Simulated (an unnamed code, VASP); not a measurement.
**GaSb in VASP and in the unnamed code**

Contents of INCAR:

```
  PREC = Accurate
  ENCUT = 520
  EDIFF = 1E-6
  ISMEAR = 0
  SIGMA = 0.15
  LREAL = F
  LASPH = T
  NELM = 80
  ALGO = Normal
  ISIF = 2
  LWAVE = F
  LCHARG = T
  GGA = PE
  LELF = T
  LVHAR = T
  NBANDS = 16
```

Contents of KPOINTS:

```
regular mesh
0
Gamma
  18 18 18
```

The input POSCAR:

```
GaSb
1.0
   -1.5215824886      2.5935342877      2.8815772072
    1.5215824886     -2.5935342877      2.8815772072
    1.5215824886      2.5935342877     -2.8815772072
Ga Sb
1 1
Direct
    0.0000000000      0.0000000000      0.0000000000
    0.5000000000      0.5000000000      0.0000000000
```

Input for the unnamed code:

```yaml
crystal:
  lattice:
    - [-1.5215824886, 2.5935342877, 2.8815772072]
    - [1.5215824886, -2.5935342877, 2.8815772072]
    - [1.5215824886, 2.5935342877, -2.8815772072]
  atoms:
    - { symbol: Ga, position: [0.0, 0.0, 0.0] }
    - { symbol: Sb, position: [0.5, 0.5, 0.0] }
basis:
  ecutwfc: 420
kpoints:
  mp_grid: { grid: [18, 18, 18] }
hamiltonian:
  xc: pbe
  pseudopotentials: { kind: paw, paw: { folder: soft_1 } }
scf:
  occupations: { method: gaussian, width: 0.15 }
output:
  forces: true
  stress: true
  eigenvalues: true
```

Change from the starting cell: volume 22.743 Å^3 an atom, stretch along a over the lengths across it, relative to the relaxed cell 0.9480.

Alike in both runs: task single point; functional PBE; k mesh 18 × 18 × 18; occupations gaussian, width 0.15 eV; no spin polarisation.

```csv
,VASP,unnamed code
version,VASP 6.6.1,unnamed code
potentials or method,"VASP PAW PBE potentials, release 64 (Ga_d, Sb)","scalar-relativistic, plane waves, PAW"
plane-wave cutoff (eV),520,420
valence electrons in the cell,18,28
```

|  | VASP | unnamed code | unnamed code less VASP |
| --- | --- | --- | --- |
| gap on the k mesh at the Fermi level (eV) | none | none | - |
| pressure (GPa) | 3.5 | 3.5 | -0.03 |
| traceless stress, the component that is largest in VASP (GPa) | -2.62 | -2.64 | -0.018 |

A gap of «none» marks a metal or a gap that the smearing closes. VASP's potentials hold 18 valence electrons a cell and the unnamed code's 28, so a difference there can come from the potentials and not from the codes.

Spin-orbit coupling is off throughout.

Run times:

|  | VASP | unnamed code |
| --- | --- | --- |
| wall time | not given | 14 s |
| run on | 1 core | 2 threads |
| processor | AMD EPYC 7R13 | Intel Xeon Platinum 8488C (Sapphire Rapids) |
| launch command | `mpirun -np 1 vasp_std > vasp.out` | `dft run input.yaml --threads 2 --pin off --max-ram 4096MiB --backend cpu --events-out ev --progress --plain --runs-dir out` |

Each run was timed once on a host shared with other jobs, which can slow it. A time includes anything else that the run computed. The unnamed code was a development build. These times show the scale of the cost.
